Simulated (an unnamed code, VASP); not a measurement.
# Two plane-wave programs on W

```
W
1.0
     2.73136    0.00000    0.00000
    -0.91045    2.57515    0.00000
     0.00000    0.00000   24.92060
W
5
Direct
  0.00000 0.00000 0.32399
  0.50000 0.50000 0.41028
  0.00000 0.00000 0.50000
  0.50000 0.50000 0.58972
  0.00000 0.00000 0.67601
```

Alike in both runs: functional PBEsol; k mesh 14 × 14 × 1; occupations fermi-dirac, width 0.1 eV; no spin polarisation.

The unnamed code relaxed the structure, and its values are those at the end. VASP's run is a single point on that final structure, the one shown.

|  | VASP | unnamed code |
| --- | --- | --- |
| version | VASP 6.6.1 | unnamed code |
| potentials or method | VASP PAW PBE potentials, release 64 (W_sv) | PAW with the unnamed code's default frozen-core files, scalar-relativistic |
| plane-wave cutoff (eV) | 520 | 420 |
| valence electrons in the cell | 70 | 70 |

The unnamed code gave:

- rms of the force components (eV/Å): 0.000

Question: What did VASP give for the same quantities?

Answer: rms of the force components (eV/Å): 0.015.

VASP's potentials were made for PBE, not for PBEsol. The unnamed code's warnings: stress scf threshold loose.

Spin-orbit coupling is off throughout.

Time and hardware:

|  | unnamed code | VASP |
| --- | --- | --- |
| wall time | 108 s | not given |
| run on | 2 threads | 1 core |
| processor | Intel Xeon Platinum 8488C (Sapphire Rapids) | AMD EPYC 9755 |
| launch command | `dft run input.yaml --threads 2 --pin off --max-ram 4096MiB --backend cpu --events-out ev --progress --plain --runs-dir out` | `mpirun -np 1 vasp_std > vasp.out` |

Each time is that of a single run on a shared host, so it is rough. The unnamed code's time covers its whole relaxation, of 8 steps. The unnamed code was a development build. These times show the scale of the cost.
